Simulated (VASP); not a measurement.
Co:

```
Co
1.0
     2.48736    0.00000    0.00000
    -1.24368    2.15412    0.00000
     0.00000    0.00000    4.06329
Co
2
Direct
  0.33333 0.66667 0.74014
  0.66667 0.33333 0.25986
```

```yaml
Program: VASP 6.6.1
Task: relaxation of cell and atoms
Functional: RPBE
Potentials_or_basis: VASP PAW PBE potentials, release 64 (Co)
Cutoff: 600 eV
k_mesh: 12 × 12 × 7
Occupations: fermi-dirac, width 0.05 eV
Spin: collinear spin, ferromagnetic start
Starting_moments: "[2.0, 2.0] μB"
```

At the start: pressure 5.9 GPa; volume 10.89 Å³/atom.

Task: Where does the relaxation end?

Result: Over 8 steps the energy falls by 14.6 meV/atom and the volume is 11.15 Å³/atom (+2.5 %); space group P-3m1 (No. 164, to 0.1 Å) before, P6_3/mmc (No. 194, to 0.1 Å); moment 3.30 μB per cell.

Step by step:
| step | energy change (eV) | largest force (eV/Å) | pressure (GPa) | volume (Å³) |
| --- | --- | --- | --- | --- |
| 1 | 0.0000 | 0.5033 | 5.94 | 21.77 |
| 2 | -0.0130 | 0.1117 | -5.78 | 23.07 |
| 3 | -0.0216 | 0.2307 | -1.55 | 22.54 |
| 4 | -0.0277 | 0.1154 | -0.41 | 22.37 |
| 5 | -0.0289 | 0.0342 | 0.50 | 22.26 |
| 6 | -0.0291 | 0.0027 | -0.25 | 22.35 |
| 7 | -0.0292 | 0.0038 | -0.16 | 22.33 |
| 8 | -0.0292 | 0.0035 | 0.05 | 22.31 |

Final structure:
```
CELL_PARAMETERS angstrom
2.51843 0.00000 0.00000
-1.25922 2.18103 0.00000
0.00000 0.00000 4.06128
ATOMIC_POSITIONS crystal
Co 0.33333 0.66667 0.75009
Co 0.66667 0.33333 0.24991
```

Caveat: the PAW data sets were made with another functional, which shifts forces and pressure a little.

Run time: the RPBE cell relaxation behind this (2 atoms in its input) took 4.2 min of wall time on one MPI rank of Intel Xeon 6975P-C. The command was `mpirun -np 1 vasp_std > vasp.out`. The host was shared, so the time is rough.
